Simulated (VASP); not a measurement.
A run of VASP 6.6.1 is set up as follows.

Contents of INCAR:

```
PREC     = Accurate       # precision mode
ENCUT    = 400            # plane-wave cutoff, eV
EDIFF    = 1E-6           # SCF threshold, eV
ISMEAR   = 0              # smearing method
SIGMA    = 0.05           # smearing width, eV
LREAL    = False          # projectors in reciprocal space
LASPH    = True           # aspherical terms in the spheres
NELM     = 120            # most SCF steps
ALGO     = Normal         # electronic algorithm
ISIF     = 2              # what is computed and relaxed
LWAVE    = False          # write WAVECAR
LCHARG   = True           # write CHGCAR
LDIPOL   = True         
IDIPOL   = 3            
DIPOL    = 0.5 0.5 0.386
GGA      = PE             # functional
IVDW     = 12             # dispersion correction
LELF     = True           # ELF
LVHAR    = True         
LVACPOTAV= True         
NBANDS   = 26             # bands
GGA_COMPAT= False        
NELMDL   = -8
```

KPOINTS

```
regular mesh
0
Gamma
  6 6 1
```

The input POSCAR:

```
CdTe
1.0
    4.6795476115      0.0000000000      0.0000000000
   -2.3397738057      4.0526071098      0.0000000000
    0.0000000000      0.0000000000     18.5598975116
Cd Te
2 2
Direct
    0.3333333333      0.6666666667      0.2710116666
    1.1111111111      1.2222222222      0.5285534312
    0.6666666667      0.3333333333      0.2424582354
    0.7777777778      1.5555555556      0.5000000000
```

Potentials or basis: VASP PAW PBE potentials, release 64 (Cd, Te).

Command:

```sh
$ cat potpaw_PBE.64/Cd/POTCAR potpaw_PBE.64/Te/POTCAR > POTCAR
$ mpirun -np 1 vasp_std > vasp.out
```

(1) What does it give for the band gap on the k mesh?

(2) What does it give for the dispersion energy per atom?

(3) What does it give for the largest force?

Results:

(1) 0.59 eV.

(2) -0.194 eV.

(3) 0.088 eV/Å.

Caveat: the cell differs from its parent crystal (layers slid over each other); semilocal functionals underestimate gaps, and a narrow one can read as zero; spin-orbit coupling is left out, which moves the levels of the heavy elements.

Timing: the PBE+D3(BJ) single point behind this (4 atoms in its input) needed 2.4 min on one MPI rank of Intel Xeon 8481C. The host was shared with other jobs, which can slow a run.
